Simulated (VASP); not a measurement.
Write the native input for VASP 6.6.1 that does the following.

```
Task                   : single point
Functional             : PBE
Potentials or basis    : VASP PAW PBE potentials, release 64 (Li_sv, F)
Cutoff                 : 750 eV
k mesh                 : 10 × 10 × 10
Occupations            : gaussian, width 0.02 eV
Spin                   : no spin polarisation
Dipole correction      : no
Further INCAR settings : ALGO = Normal; EDIFF = 1e-06; NBANDS = 12
```

The structure of LiF lies in POSCAR:

```
LiF
1.0
    0.0000000000      2.0539042738      2.0539042738
    2.0539042738      0.0000000000      2.0539042738
    2.0539042738      2.0539042738      0.0000000000
Li F
1 1
Direct
    0.0000000000      0.0000000000      0.0000000000
    0.5000000000      0.5000000000      0.5000000000
```

These files were run (other wordings do the same):

INCAR

```
PREC = Accurate
ENCUT = 750
EDIFF = 1E-6
ISMEAR = 0
SIGMA = 0.02
LREAL = F
LASPH = T
NELM = 120
ALGO = Normal
ISIF = 2
LWAVE = F
LCHARG = F
GGA = PE
NBANDS = 12
GGA_COMPAT = F
```

KPOINTS

```
Automatic mesh
0
Gamma
  10 10 10
```

Potentials or basis: VASP PAW PBE potentials, release 64 (Li_sv, F).

Launch:

```sh
$ cat potpaw_PBE.64/Li_sv/POTCAR potpaw_PBE.64/F/POTCAR > POTCAR
$ mpirun -np 1 vasp_std > vasp.out
```

Results of the run:

The pressure is -2.5 GPa. The band gap on the k mesh is 8.57 eV.

It took 14 s on 1 thread of Intel(R) Xeon(R) Platinum 8259CL CPU @ 2.50GHz (Skylake/Cascade Lake), on a shared host, peak memory 0.15 GiB.
